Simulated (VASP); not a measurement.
A run of VASP 6.6.1:

The input INCAR:

```
ALGO = Normal
EDIFF = 1E-6
ENCUT = 650
GGA = PE
GGA_COMPAT = False
ISIF = 2
ISMEAR = 0
LASPH = True
LCHARG = True
LELF = True
LREAL = False
LVHAR = True
LWAVE = False
NBANDS = 13
NELM = 120
PREC = Accurate
SIGMA = 0.1
```

File KPOINTS:

```
k-points
0
Gamma
  2 2 2
```

Contents of POSCAR:

```
Li2O
1.0
    0.0000000000      2.3268543819      2.3268543819
    2.3268543819      0.0000000000      2.3268543819
    2.3268543819      2.3268543819      0.0000000000
Li O
2 1
Direct
    0.7633763049      0.7718551337      0.7322033185
    0.2394159275      0.2514794241      0.2895432586
   -0.0012112920     -0.0101220344     -0.0094331215
```

Potentials or basis: VASP PAW PBE potentials, release 64 (Li_sv, O).

Run with:

```console
$ cat potpaw_PBE.64/Li_sv/POTCAR potpaw_PBE.64/O/POTCAR > POTCAR
$ mpirun -np 1 vasp_std > vasp.out
```

Hardware: 1 thread of Intel(R) Xeon(R) Platinum 8259CL CPU @ 2.50GHz (Skylake/Cascade Lake) (shared host).

Task: How long does it take, and how much memory?

Result: It took 7.2 s on 1 thread of Intel(R) Xeon(R) Platinum 8259CL CPU @ 2.50GHz (Skylake/Cascade Lake) (shared host), peak memory 0.14 GiB. Counts: scf iterations 13, k points 8.
